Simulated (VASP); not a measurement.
Runs of VASP 6.6.1 on AlP. The cell holds a slab with vacuum, 2 atoms: a = 3.918 Å, b = 3.918 Å, c = 24.600 Å, α = 90.00°, β = 90.00°, γ = 120.00°. 

```csv
level,smearing,grid for exact exchange (PRECFOCK),share of exact exchange,screening parameter,gap on the mesh (eV)
PBEsol,gaussian 0.01 eV,-,-,-,(a)
PBE,gaussian 0.001 eV,-,-,-,2.37
PBE,gaussian 0.01 eV,-,-,-,2.37
HSE06,gaussian 0.01 eV,Normal,0.25,0.2079 1/Å,3.22
PBE,methfessel-paxton 0.5 eV,-,-,-,2.38
PBE-based global hybrid with 10 % exact exchange,gaussian 0.01 eV,Normal,0.1,-,2.99
```

Alike in all rows: task single point; potentials or basis VASP PAW PBE potentials, release 64 (Al, P); no spin polarisation; cell as given; k mesh 6 × 6 × 1; cutoff (eV) 400.

Q: Estimate the missing entries.

A: (a) 2.30.

A k mesh can miss the band edges.

Cost: 6 timed runs behind this (inputs of 2 atoms) took 62 s to 5.8 min of wall time each (median 82 s), on one MPI rank of Intel Xeon 8259CL. The hosts were shared with other jobs.
